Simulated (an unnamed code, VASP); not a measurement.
Si2Mo: VASP beside the unnamed code

POSCAR

```
Si2Mo
1.0
   -1.3419167316      1.3419167316      3.4493817088
    1.3419167316     -1.3419167316      3.4493817088
    1.3419167316      1.3419167316     -3.4493817088
Mo Si
1 2
Direct
    0.0000000000      0.0000000000      0.0000000000
    0.3299081148      0.3299081148      0.0000000000
   -0.3299081148     -0.3299081148      0.0000000000
```

File INCAR.step1:

```
ALGO = Normal ; EDIFF = 1E-4
ENCUT = 520 ; GGA = PE
ISMEAR = -1 ; LASPH = T
LCHARG = F ; LREAL = F
LWAVE = T ; NBANDS = 18
NELM = 60 ; PREC = Accurate
SIGMA = 0.1
```

INCAR.step2

```
ALGO = Normal ; EDIFF = 1E-6
ENCUT = 520 ; ISIF = 2
ISMEAR = -1 ; ISTART = 1
LASPH = T ; LCHARG = F
LMIXTAU = T ; LREAL = F
LWAVE = F ; METAGGA = R2SCAN
NBANDS = 18 ; NELM = 60
PREC = Accurate ; SIGMA = 0.1
```

The input KPOINTS:

```
k-points
0
Gamma
  14 14 14
```

Input for the unnamed code:

```yaml
crystal:
  lattice:
    - [-1.3419167316, 1.3419167316, 3.4493817088]
    - [1.3419167316, -1.3419167316, 3.4493817088]
    - [1.3419167316, 1.3419167316, -3.4493817088]
  atoms:
    - { symbol: Mo, position: [0.0, 0.0, 0.0] }
    - { symbol: Si, position: [0.3299081148, 0.3299081148, 0.0] }
    - { symbol: Si, position: [-0.3299081148, -0.3299081148, 0.0] }
kpoints:
  mp_grid: { grid: [14, 14, 14] }
scf:
  occupations: { method: fermi_dirac, width: 0.1 }
hamiltonian:
  xc: r2scan
  pseudopotentials: { kind: paw, partial_waves: polarizable }
output:
  forces: true
  stress: true
  eigenvalues: true
```

Change from the starting cell: volume scaled by 0.62, PAW files, partial_waves polarizable.

Alike in both runs: task single point; functional r2SCAN; k mesh 14 × 14 × 14; occupations fermi-dirac, width 0.1 eV; no spin polarisation.

|  | VASP | unnamed code |
| --- | --- | --- |
| version | VASP 6.6.1 | unnamed code |
| potentials or method | VASP PAW PBE potentials, release 64 (Mo_sv, Si) | PAW with the unnamed code's default frozen-core files, scalar-relativistic |
| plane-wave cutoff (eV) | 520 | 500 |
| valence electrons in the cell | 22 | 22 |

```tsv
	VASP	unnamed code	unnamed code less VASP
pressure (GPa)	285.9	282.8	-3.08
rms of the force components (eV/Å)	0.027	0.000	-0.0271
```

VASP's potentials were made for PBE, not for r2SCAN. Atom by atom the forces differ by 0.028 eV/Å (rms over components). Both programs put the cell under a high pressure, so it lies far from rest at this level. With one functional, cell and mesh, what is left measures potentials, basis and numerics.

Noted on VASP's run: the cell as given lies far from equilibrium.

Cost of the runs:

- unnamed code: 21 s of wall time on 1 thread of an Intel Xeon at 2.5 GHz (Skylake/Cascade Lake), started by `dft run input.yaml --threads 1 --pin off --max-ram 3072MiB --backend cpu --events-out ev --progress --plain --runs-dir out`.

Each time is that of a single run on a host shared with other jobs, which can slow it. A time includes anything else that the run computed. The unnamed code was a development build. These times show the scale of the cost.
